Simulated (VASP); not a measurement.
# Ni (Fm-3m) in VASP: a series of runs

Runs on Ni. Level: LDA. Tasks: single point.

Program: VASP 6.6.1. These are calculated values, not measurements. Logs are shortened: lines on timing, memory, paths and dates and some standing lists are left out, and cuts for length are marked.

### Step 1. The cell of the first run

It takes space group Fm-3m (No. 225, cubic). The conventional cell has a = 3.520 Å, b = 3.520 Å, c = 3.520 Å, α = 90.00°, β = 90.00°, γ = 90.00°. Within 3.3 Å of Ni (site symmetry m-3m) lie 12 Ni at 2.49 Å.

### Step 2. Single point, LDA

File INCAR:

```
SYSTEM = Ni
PREC = Accurate ; ENCUT = 600
EDIFF = 1E-6 ; ISMEAR = -1
SIGMA = 0.1 ; LREAL = .FALSE.
LASPH = .TRUE. ; NELM = 120
ALGO = Normal ; ISIF = 2
LWAVE = .FALSE. ; LCHARG = .FALSE.
GGA = CA ; NBANDS = 17
ISYM = 0 ; GGA_COMPAT = .FALSE.
```

File KPOINTS:

```
regular mesh
0
G
  7 12 10
  0 0 0
```

File POSCAR:

```
Ni
1.0
   -1.7600000000     -3.5200000000     -1.7600000000
   -1.7600000000      0.0000000000     -1.7600000000
    1.7600000000      0.0000000000     -1.7600000000
Ni
2
Direct
    0.0000000000      0.0000000000      0.0000000000
    0.5000000000      0.0000000000      0.5000000000
```

Potentials or basis: VASP PAW LDA potentials, release 64 (Ni).

Command:

```sh
$ cat potpaw_LDA.64/Ni/POTCAR > POTCAR
$ mpirun -np 1 vasp_std > vasp.out
```

OUTCAR:

```text
SYSTEM = Ni
   PREC = Accurate
   ENCUT = 600
   EDIFF = 1E-6
   ISMEAR = -1
   LREAL = .FALSE.
   LASPH = .TRUE.
   NELM = 120
   ISIF = 2
   GGA = CA
   ISYM = 0

 ion  position               nearest neighbor table
   1  0.000  0.000  0.000-   2 2.49   2 2.49   2 2.49   2 2.49   2 2.49   2 2.49   2 2.49   2 2.49

   2  0.500  0.000  0.500-   1 2.49   1 2.49   1 2.49   1 2.49   1 2.49   1 2.49   1 2.49   1 2.49

IMPORTANT INFORMATION: All symmetrisations will be switched off!
NOSYMM: (Re-)initialisation of all symmetry stuff for point group C_1.

----------------------------------------------------------------------------------------

                                     Primitive cell

  volume of cell :      21.8071

  direct lattice vectors                    reciprocal lattice vectors
    -1.760000000 -3.520000000 -1.760000000     0.000000000 -0.284090909  0.000000000
    -1.760000000  0.000000000 -1.760000000    -0.284090909  0.284090909 -0.284090909
     1.760000000  0.000000000 -1.760000000     0.284090909  0.000000000 -0.284090909

  length of vectors
     4.311101947  2.489015870  2.489015870     0.284090909  0.492059889  0.401765217

  position of ions in fractional coordinates (direct lattice)
     0.000000000  0.000000000  0.000000000
     0.500000000  0.000000000  0.500000000

  ion indices of the primitive-cell ions
   primitive index   ion index
                 1           1
                 2           2

----------------------------------------------------------------------------------------

 KPOINTS: regular mesh

Automatic generation of k-mesh.
 Grid dimensions read from file:
 generate k-points for:    7   12   10

 Generating k-lattice:

  Cartesian coordinates                     Fractional coordinates (reciprocal lattice)
     0.000000000 -0.040584416  0.000000000     0.142857143  0.000000000  0.000000000
    -0.023674242  0.023674242 -0.023674242     0.000000000  0.083333333  0.000000000
     0.028409091  0.000000000 -0.028409091     0.000000000  0.000000000  0.100000000

  Length of vectors
     0.040584416  0.041004991  0.040176522

  Shift w.r.t. Gamma in fractional coordinates (k-lattice)
     0.000000000  0.000000000  0.000000000

 -----------------------------------------------------------------------------
|                                                                             |
|           W    W    AA    RRRRR   N    N  II  N    N   GGGG   !!!           |
|           W    W   A  A   R    R  NN   N  II  NN   N  G    G  !!!           |
|           W    W  A    A  R    R  N N  N  II  N N  N  G       !!!           |
|           W WW W  AAAAAA  RRRRR   N  N N  II  N  N N  G  GGG   !            |
|           WW  WW  A    A  R   R   N   NN  II  N   NN  G    G                |
|           W    W  A    A  R    R  N    N  II  N    N   GGGG   !!!           |
|                                                                             |
|     Your reciprocal lattice and k-lattice belong to different lattice       |
|     classes:                                                                |
|                                                                             |
|        The reciprocal lattice is simple tetragonal,                         |
|        whereas your k-lattice is simple monoclinic.                         |
|                                                                             |
|     Results are often still useful ...                                      |
|                                                                             |
 -----------------------------------------------------------------------------

 WARNING: IBZKPT: internal override: KBLOWUP is changed to .FALSE.
      ... skipping the blow-up phase ...

 Subroutine IBZKPT returns following result:
 ===========================================

 Found    422 irreducible k-points:

 Following reciprocal coordinates:
            Coordinates               Weight
  0.000000  0.000000  0.000000      1.000000
  0.142857  0.000000  0.000000      2.000000
  0.285714  0.000000  0.000000      2.000000
  0.428571  0.000000  0.000000      2.000000
  0.000000  0.083333  0.000000      2.000000
  0.142857  0.083333  0.000000      2.000000
[... 16 lines left out ...]
 -0.428571  0.250000  0.000000      2.000000
 -0.285714  0.250000  0.000000      2.000000
 [... further k-points ...]
   k-points           NKPTS =    422   k-points in BZ     NKDIM =    422   number of bands    NBANDS=     17
   number of dos      NEDOS =    301   number of ions     NIONS =      2
   total plane-waves  NPLWV =  14400
   dimension x,y,z NGX =    36 NGY =   20 NGZ =   20
   dimension x,y,z NGXF=    72 NGYF=   40 NGZF=   40
   ions per type =               2
   NGX,Y,Z   is equivalent  to a cutoff of  13.88, 13.36, 13.36 a.u.
   NGXF,Y,Z  is equivalent  to a cutoff of  27.76, 26.72, 26.72 a.u.
 SYSTEM =  Ni
   PREC   = accura    normal or accurate (medium, high low for compatibility)
   ISTART =      0    job   : 0-new  1-cont  2-samecut
   ICHARG =      2    charge: 1-file 2-atom 10-const
   ISPIN  =      1    spin polarized calculation?
   LNONCOLLINEAR =      F non collinear calculations
   LSORBIT =      F    spin-orbit coupling
   LASPH  =      T    aspherical Exc in radial PAW
   ENCUT  =  600.0 eV  44.10 Ry    6.64 a.u.   8.61  4.97  4.97*2*pi/ulx,y,z
   NELM   =    120;   NELMIN=  2; NELMDL= -5     # of ELM steps
   EDIFF  = 0.1E-05   stopping-criterion for ELM
   LREAL  =      F    real-space projection
   EDIFFG = 0.1E-04   stopping-criterion for IOM
   NSW    =      0    number of steps for IOM
   IBRION =     -1    ionic relax: 0-MD 1-quasi-New 2-CG
   NFREE  =      0    steps in history (QN), initial steepest desc. (CG)
   ISIF   =      2    stress and relaxation
   ISYM   =      0    0-nonsym 1-usesym 2-fastsym
   POTIM  = 0.5000    time-step for ionic-motion
   TEBEG  =    0.0;   TEEND  =   0.0 temperature during run
   PSTRESS=    0.0 pullay stress
   NELECT =      20.0000    total number of electrons
   NUPDOWN=      -1.0000    fix difference up-down
   EMIN   =  10.00;   EMAX   =-10.00  energy-range for DOS
   EFERMI =   0.00;   METHOD = LEGACY
   ISMEAR =    -1;   SIGMA  =   0.10  broadening in eV -4-tet -1-fermi 0-gaus
   EFERMI_NEDOS =   21; number of points for ismear=-14 and -15
   IALGO  =     38    algorithm
   IMIX   =      4    mixing-type and parameters
     AMIX     =   0.40;   BMIX     =  1.00
     AMIX_MAG =   1.60;   BMIX_MAG =  1.00
  volume/ion in A,a.u.               =      10.90        73.58
  Fermi-wavevector in a.u.,A,eV,Ry     =   1.590568  3.005737 34.421456  2.529906
  Thomas-Fermi vector in A             =   2.689243
   LORBIT       =      0    0 simple, 1 ext, 2 COOP (PROOUT), +10 PAW based schemes
   GGA     = CA    functional components
   LHFCALC =     F    Hartree Fock is set to
   AEXX    =    0.0000 exact exchange contribution
   IVDW    =     0    specifies the selected vdW correction
   LEPSILON=     F    determine dielectric tensor
   LRPA    =     F    only Hartree local field effects (RPA)
 non-spin polarized calculation
  energy-cutoff  :      600.00
  volume of cell :       21.81
 maximum number of plane-waves:       760
   NGX = 17   NGY =  9   NGZ =  9

 number of electron      19.9999996 magnetization

 Free energy of the ion-electron system (eV)
  ---------------------------------------------------
  ext. energy  EPLUGINS =         0.00000000
  ---------------------------------------------------
  free energy    TOTEN  =       -13.07500587 eV

  energy without entropy =      -12.90004246  energy(sigma->0) =      -12.98752416

 E-fermi :   8.8676     XC(G=0): -13.5985

 val. band max:        8.8628624217   @ k =  -0.2857   0.0000   0.3000
 cond. band min:       8.8683245344   @ k =   0.1429   0.0000   0.0000
 fundamental gap:      0.0054621127
 Fermi energy:         8.8676194696

 k-point     1 :       0.0000    0.0000    0.0000
  band No.  band energies     occupation
      1       0.0458      2.00000
      2       4.5895      2.00000
      3       5.1495      2.00000
      4       6.9755      2.00000
      5       6.9764      2.00000
      6       6.9786      2.00000
[... 9 lines left out ...]
     16      28.9021      0.00000
     17      32.3054      0.00000

 k-point     2 :       0.1429    0.0000    0.0000
  band No.  band energies     occupation
      1       0.3110      2.00000
      2       4.5901      2.00000
      3       5.2328      2.00000
      4       6.8772      2.00000
      5       7.0522      2.00000
      6       7.0543      2.00000
[... 9 lines left out ...]
     16      28.9834      0.00000
     17      32.2347      0.00000

 k-point     3 :       0.2857    0.0000    0.0000
  band No.  band energies     occupation
      1       1.0838      2.00000
      2       4.4161      2.00000
      3       5.4698      2.00000
      4       6.6065      2.00000
      5       7.2744      2.00000
      6       7.2765      2.00000
[... 9 lines left out ...]
     16      29.2358      0.00000
     17      31.2494      0.00000

 k-point     4 :       0.4286    0.0000    0.0000
  band No.  band energies     occupation
      1       2.2713      2.00000
      2       3.5924      2.00000
      3       5.8220      2.00000
      4       6.2273      2.00000
      5       7.5081      2.00000
      6       7.5324      2.00000
[... 9 lines left out ...]
     16      29.4243      0.00000
     17      29.4244      0.00000
[... 343 lines left out ...]
      1       1.9591      2.00000
      2       5.2738      2.00000
      3       5.7204      2.00000
      4       6.6077      2.00000
      5       7.0751      2.00000
      6       7.1929      2.00000
[... 9 lines left out ...]
     16      26.6516      0.00000
     17      30.7461      0.00000

 k-point    23 :      -0.4286    0.2500    0.0000
  band No.  band energies     occupation
      1       2.6996      2.00000
      2       4.9588      2.00000
      3       6.0168      2.00000
      4       6.5949      2.00000
      5       6.8755      2.00000
      6       7.1598      2.00000
[... 9 lines left out ...]
     16      27.8045      0.00000
     17      31.1054      0.00000

 k-point    24 :      -0.2857    0.2500    0.0000
  band No.  band energies     occupation
      1       3.6888      2.00000
      2       4.1883      2.00000
      3       6.3508      2.00000
      4       6.4703      2.00000
      5       6.8996      2.00000
      6       6.9952      2.00000
[... 9 lines left out ...]
     16      29.5368      0.00000
     17      30.6032      0.00000

 [... further k-points ...]

------------------------ aborting loop because EDIFF is reached ----------------------------------------

  FORCE on cell =-STRESS in cart. coord.  units (eV):
  Direction    XX          YY          ZZ          XY          YZ          ZX
  --------------------------------------------------------------------------------------
  -------------------------------------------------------------------------------------
  Total       -2.4248049     -2.3720662     -2.4248011     -0.0041877     -0.0041867      0.0031543
  in kB     -178.1514642   -174.2767279   -178.1511800     -0.3076736     -0.3075994      0.2317511
  external PRESSURE =    -176.8597907 kB  Pullay stress =       0.0000000 kB

 VOLUME and BASIS-vectors are now :
 -----------------------------------------------------------------------------
  energy-cutoff  :      600.00
  volume of cell :       21.81
      direct lattice vectors                 reciprocal lattice vectors
    -1.760000000 -3.520000000 -1.760000000     0.000000000 -0.284090909  0.000000000
    -1.760000000  0.000000000 -1.760000000    -0.284090909  0.284090909 -0.284090909
     1.760000000  0.000000000 -1.760000000     0.284090909  0.000000000 -0.284090909

 POSITION                                       TOTAL-FORCE (eV/Angst)
 -----------------------------------------------------------------------------------
      0.00000      0.00000      0.00000         0.000000     -0.000000     -0.000001
      0.00000     -1.76000     -1.76000        -0.000000      0.000000      0.000001
 -----------------------------------------------------------------------------------
    total drift:                               -0.000003     -0.000001      0.000000

  FREE ENERGIE OF THE ION-ELECTRON SYSTEM (eV)
  ---------------------------------------------------
  free  energy   TOTEN  =       -13.0750058686 eV

  energy  without entropy=      -12.9000424550  energy(sigma->0) =      -12.98752416
```

It took 2.4 min on 1 thread of Oxide Virtual Turin-like, shared host; peak memory 0.23 GiB.

Results:

- Free energy: -13.0750 eV
- Pressure: -17.7 GPa
- Band gap on the k mesh: zero (bands 10 and 11 overlap by 0.63 eV)

Caveat: the cell stands under tension; the run has no spin polarisation. Spin polarisation is off, so any magnetic state and its effect on volume and gap are missing.

### Step 3. Single point, LDA, collinear spin, ferromagnetic start

File INCAR:

```
ALGO = Normal
EDIFF = 1E-6
ENCUT = 600
GGA_COMPAT = False
ISIF = 2
ISMEAR = -1
ISPIN = 2
ISYM = 0
LASPH = True
LCHARG = False
LMAXMIX = 4
LORBIT = 11
LREAL = False
LWAVE = False
MAGMOM = 0.7 0.7
NBANDS = 21
NELM = 200
PREC = Accurate
SIGMA = 0.1
```

File KPOINTS:

```
k-points
0
Gamma
  7 12 10
```

POSCAR is that of step 2.

Potentials or basis: VASP PAW LDA potentials, release 64 (Ni).

Command:

```sh
$ cat potpaw_LDA.64/Ni/POTCAR > POTCAR
$ mpirun -np 1 vasp_std > vasp.out
```

Run time: 9.4 min. Hardware: 1 thread of Oxide Virtual Turin-like, shared host; peak memory 0.36 GiB.

The run converged. Its results:

```
Free energy                                           : -13.1142 eV
Pressure                                              : -17.0 GPa
Net moment                                            : 1.16 μB per cell
Site moments                                          : Ni +0.58 μB
Valence electrons inside the program's atomic spheres : Ni 9.32
```

Levels at points of the mesh, in eV from the Fermi level:
Spin up:
```
           k point  band 8  band 9  band 10  band 11  band 12  band 13  band 14  band 15
(0.00, 0.00, 0.00)   -1.17   -0.45    -0.32    -0.32     2.47     9.28    14.77    14.77
(0.00, 0.50, 0.00)   -0.47   -0.47    -0.47    -0.23    -0.23     5.73     5.73    22.30
(0.00, 0.00, 0.50)   -1.61   -1.25    -1.25     1.06     1.06    11.55    11.55    12.92
(0.00, 0.50, 0.50)   -1.24   -0.32    -0.32     7.77     7.77     7.77     7.77    10.06
```
Spin down:
| k point | band 8 | band 9 | band 10 | band 11 | band 12 | band 13 |
| --- | --- | --- | --- | --- | --- | --- |
| (0.00, 0.00, 0.00) | -0.62 | 0.12 | 0.35 | 0.35 | 2.52 | 9.54 |
| (0.00, 0.50, 0.00) | -0.21 | 0.15 | 0.15 | 0.15 | 0.15 | 6.09 |
| (0.00, 0.00, 0.50) | -1.08 | -0.62 | -0.62 | 1.56 | 1.56 | 11.76 |
| (0.00, 0.50, 0.50) | -0.71 | 0.35 | 0.35 | 7.97 | 7.97 | 7.97 |

Caveat: the cell stands under tension.
